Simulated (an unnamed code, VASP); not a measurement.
# Rb in VASP and in the unnamed code

```
CELL_PARAMETERS angstrom
-2.68596 2.68596 2.68596
2.68596 -2.68596 2.68596
2.68596 2.68596 -2.68596
ATOMIC_POSITIONS crystal
Rb 0.00000 0.00000 0.00000
```

Alike in both runs: task single point; functional LDA; k mesh 5 × 5 × 5; occupations fermi-dirac, width 0.1 eV; no spin polarisation.

|  | VASP | unnamed code |
| --- | --- | --- |
| version | VASP 6.6.1 | unnamed code |
| potentials or method | VASP PAW LDA potentials, release 64 (Rb_sv), cutoff 520 eV | plane waves (420 eV) with PAW, scalar-relativistic |
| valence electrons in the cell | 9 | 9 |

```csv
,VASP,unnamed code,unnamed code less VASP
pressure (GPa),0.0,0.0,0.00
```

LDA's correlation is that of Perdew and Zunger in VASP and of Perdew and Wang (1992) in the unnamed code.

Time and hardware:

|  | VASP | unnamed code |
| --- | --- | --- |
| wall time | not given | 0.36 s |
| run on | 1 core | 2 threads |
| processor | Intel Xeon 6975P-C | Arm Neoverse V2 |
| launch command | `mpirun -np 1 vasp_std > vasp.out` | `dft run input.yaml --threads 2 --pin off --max-ram 5120MiB --backend cpu --events-out ev --progress --plain --runs-dir out` |

Each run was timed once on a shared host, so it is rough. A run may also have computed things that aren't shown. The unnamed code was a development build. These times show the scale of the cost.
